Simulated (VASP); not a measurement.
Wanted: the native input for a VASP 6.6.1 run.

- Task: single point
- Functional: r2SCAN
- Potentials or basis: VASP PAW PBE potentials, release 64 (Ta_pv, N)
- Cutoff: 660 eV
- k mesh: 7 × 7 × 7
- Occupations: gaussian, width 0.05 eV
- Spin: collinear spin, zero start
- Starting moments: [0.0, 0.0] μB
- Hubbard terms: Ta d U = 2.0 eV
- Dipole correction: no
- Further INCAR settings: ALGO = Normal; EDIFF = 1e-06; NBANDS = 19

The system is TaN.

```xyz
2
Lattice="2.9380 0.0000 0.0000 -1.4690 2.5444 0.0000 0.0000 0.0000 2.8830" Properties=species:S:1:pos:R:3 pbc="T T T"
Ta    0.0000    1.6963    1.4415
N     0.0000    0.0000    0.0000
```

The input as run:

POSCAR

```
TaN
1.0
    2.9380011100      0.0000000000      0.0000000000
   -1.4690005500      2.5443836000      0.0000000000
    0.0000000000      0.0000000000      2.8830022100
Ta N
1 1
Direct
    0.3333333333      0.6666666667      0.5000000000
    0.0000000000      0.0000000000      0.0000000000
```

INCAR.step1

```
  PREC = Accurate
  ENCUT = 660
  ISMEAR = 0
  SIGMA = 0.05
  LREAL = F
  LASPH = T
  NELM = 200
  ISPIN = 2
  MAGMOM = 0 0
  LMAXMIX = 4
  LDAU = T
  LDAUTYPE = 2
  LDAUL = 2 -1
  LDAUU = 2 0
  LDAUJ = 0 0
  NBANDS = 19
  GGA = PE
  ALGO = Normal
  EDIFF = 1E-5
  LWAVE = T
  LCHARG = F
  GGA_COMPAT = F
```

INCAR.step2

```
  PREC = Accurate
  ENCUT = 660
  EDIFF = 1E-6
  ISMEAR = 0
  SIGMA = 0.05
  LREAL = F
  LASPH = T
  NELM = 200
  ALGO = Normal
  ISIF = 2
  LWAVE = F
  LCHARG = F
  ISPIN = 2
  MAGMOM = 0 0
  LORBIT = 11
  LMAXMIX = 4
  LDAU = T
  LDAUTYPE = 2
  LDAUL = 2 -1
  LDAUU = 2 0
  LDAUJ = 0 0
  LDAUPRINT = 1
  METAGGA = R2SCAN
  LMIXTAU = T
  NBANDS = 19
  ISTART = 1
  GGA_COMPAT = F
```

KPOINTS

```
Automatic mesh
0
Gamma
  7 7 7
```

Potentials or basis: VASP PAW PBE potentials, release 64 (Ta_pv, N).

Run with:

```sh
$ cat potpaw_PBE.64/Ta_pv/POTCAR potpaw_PBE.64/N/POTCAR > POTCAR
$ cp INCAR.step1 INCAR
$ mpirun -np 1 vasp_std > vasp.out
$ cp INCAR.step2 INCAR
$ mpirun -np 1 vasp_std > vasp.out
```

Results of the run:

| Item | Value |
| --- | --- |
| Pressure | 7.9 GPa |
| Band gap on the k mesh | zero (filled and empty bands overlap) |
| Net moment | 0.00 μB per cell |
| Valence electrons inside the program's atomic spheres | Ta 8.95; N 3.78 |

Caveat: the cell stands under pressure; the PAW data sets were made with another functional, which shifts forces and pressure a little; spin-orbit coupling is left out, which moves the levels of the heavy elements.

Run time: 2.1 min on 1 thread of Intel Xeon 8481C (shared host), peak memory 0.19 GiB.
